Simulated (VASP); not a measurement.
Set up this calculation in VASP 6.6.1, as the native input.

| Property | Result |
| --- | --- |
| Task | relaxation of cell and atoms |
| Functional | PBE |
| Potentials or basis | VASP PAW PBE potentials, release 64 (Zr_sv) |
| Cutoff | 500 eV |
| k mesh | 8 × 8 × 4 |
| Occupations | gaussian, width 0.05 eV |
| Spin | no spin polarisation |
| Dipole correction | no |
| Further INCAR settings | ALGO = Normal; EDIFF = 1e-07; IBRION = 2; EDIFFG = -0.03; NSW = 80; ISIF = 3 |

The structure of Zr lies in POSCAR:

```
Zr
1.0
    3.2300000000      0.0000000000      0.0000000000
   -1.6150000000      2.7972620542      0.0000000000
    0.0000000000      0.0000000000      5.1453900000
Zr
2
Direct
    0.3333333333      0.6666666667      0.7500000000
    0.6666666667      0.3333333333      0.2500000000
```

The input as run:

INCAR

```
  ALGO = Normal
  EDIFF = 1E-7
  EDIFFG = -0.03
  ENCUT = 500
  GGA = PE
  GGA_COMPAT = False
  IBRION = 2
  ISIF = 3
  ISMEAR = 0
  LASPH = True
  LCHARG = False
  LREAL = False
  LWAVE = False
  NELM = 120
  NELMIN = 4
  NSW = 80
  PREC = Accurate
  SIGMA = 0.05
```

KPOINTS

```
k-points
0
Gamma
  8 8 4
```

Potentials or basis: VASP PAW PBE potentials, release 64 (Zr_sv).

Launch:

```bash
$ cat potpaw_PBE.64/Zr_sv/POTCAR > POTCAR
$ mpirun -np 1 vasp_std > vasp.out
```

It gave:

```yaml
Relaxed_volume: 23.47 Å³/atom
Relaxed_cell: a = 3.241 Å, b = 3.241 Å, c = 5.163 Å, α = 90.00°, β = 90.00°, γ = 120.00°
Space_group_after_relaxing_to_0.1_Å: P6_3/mmc (No. 194)
Energy_gained_by_relaxing: 0.7 meV/atom
Ionic_steps: 3
Pressure_after_relaxing: 0.0 GPa
Band_gap_on_the_k_mesh: zero (bands 12 and 13 overlap by 0.93 eV)
```

Run time: 34 s on 1 thread of Intel Xeon 8481C (shared host), peak memory 0.16 GiB.
